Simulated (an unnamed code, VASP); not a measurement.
**One calculation of BiO5, two programs**

File INCAR:

```
SYSTEM = BiO5
PREC = Accurate
ENCUT = 600
EDIFF = 1E-6
ISMEAR = 0
SIGMA = 0.1
LREAL = .FALSE.
LASPH = .TRUE.
NELM = 100
ALGO = Normal
ISIF = 3
LWAVE = .FALSE.
LCHARG = .FALSE.
GGA = PE
IBRION = 2
NSW = 100
EDIFFG = -0.01
```

The input KPOINTS:

```
Automatic mesh
0
G
  12 12 8
  0 0 0
```

Contents of POSCAR:

```
BiO5
1.0
    3.7340985326      0.0000000000      0.0000000000
   -1.8670492663      3.2338241895      0.0000000000
    0.0000000000      0.0000000000      5.3987232205
Bi O
1 5
Direct
    0.0000000000      0.0000000000      0.5000000000
    0.6666666667      0.3333333333      0.7536504983
    0.0000000000      0.0000000000      0.0000000000
    0.6666666667      0.3333333333      0.2463495017
    0.3333333333      0.6666666667      0.2463495017
    0.3333333333      0.6666666667      0.7536504983
```

Input for the unnamed code:

```yaml
crystal:
  lattice:
    - [3.7340985326, 0.0, 0.0]
    - [-1.8670492663, 3.2338241895, 0.0]
    - [0.0, 0.0, 5.3987232205]
  atoms:
    - { symbol: Bi, position: [0.0, 0.0, 0.5] }
    - { symbol: O, position: [0.6666666667, 0.3333333333, 0.7536504983] }
    - { symbol: O, position: [0.0, 0.0, 0.0] }
    - { symbol: O, position: [0.6666666667, 0.3333333333, 0.2463495017] }
    - { symbol: O, position: [0.3333333333, 0.6666666667, 0.2463495017] }
    - { symbol: O, position: [0.3333333333, 0.6666666667, 0.7536504983] }
basis:
  ecutwfc: 420
kpoints:
  mp_grid: { grid: [12, 12, 8] }
hamiltonian:
  xc: pbe
scf:
  occupations: { method: gaussian, width: 0.1 }
output:
  forces: true
  stress: true
  eigenvalues: true
  write_density: true
  write_potential: true
  elf: true
  volumetric_format: npy
relax:
  adjacent_minimum: "off"
  f_tol: 0.01
  max_steps: 80
  cell: { stress_tol: 0.05 }
```

Change from the starting cell: species swapped into the BaSn5 type (P6/mmm, No. 191).

Alike in both runs: task relaxation of cell and atoms; functional PBE; k mesh 12 × 12 × 8; occupations gaussian, width 0.1 eV; no spin polarisation.

|  | VASP | unnamed code |
| --- | --- | --- |
| version | VASP 6.6.1 | unnamed code |
| potentials or method | VASP PAW PBE potentials, release 64 (Bi_d, O) | scalar-relativistic, plane waves, PAW |
| plane-wave cutoff (eV) | 600 | 420 |
| valence electrons in the cell | 45 | 45 |

The unnamed code gave:

| Property | Result |
| --- | --- |
| gap on the k mesh at the Fermi level, each at its own relaxed structure (eV) | none |
| relaxed volume (Å³/atom) | 10.89 |
| relaxed length of the cell vector where the two differ most in proportion (Å) | 5.449 |

Estimate VASP's values.

gap on the k mesh at the Fermi level, each at its own relaxed structure (eV): none; relaxed volume (Å³/atom): 10.87; relaxed length of the cell vector where the two differ most in proportion (Å): 5.443.

A gap of «none» marks a metal or a gap that the smearing closes.

Spin-orbit coupling is off throughout.

How long it took:

|  | unnamed code | VASP |
| --- | --- | --- |
| wall time | 78 s | not given |
| run on | 1 thread | 1 core |
| processor | Arm Neoverse V2 | AMD EPYC 9R45 (Zen 5) |
| launch command | `dft run input.yaml --threads 1 --pin off --max-ram 2560MiB --backend cpu --events-out ev --progress --plain --runs-dir out` | `mpirun -np 1 vasp_std > vasp.out` |

Each time is that of a single run on a shared host, so it is rough. The unnamed code's time covers its whole relaxation, of 7 steps. The unnamed code was a development build. These times show the scale of the cost.
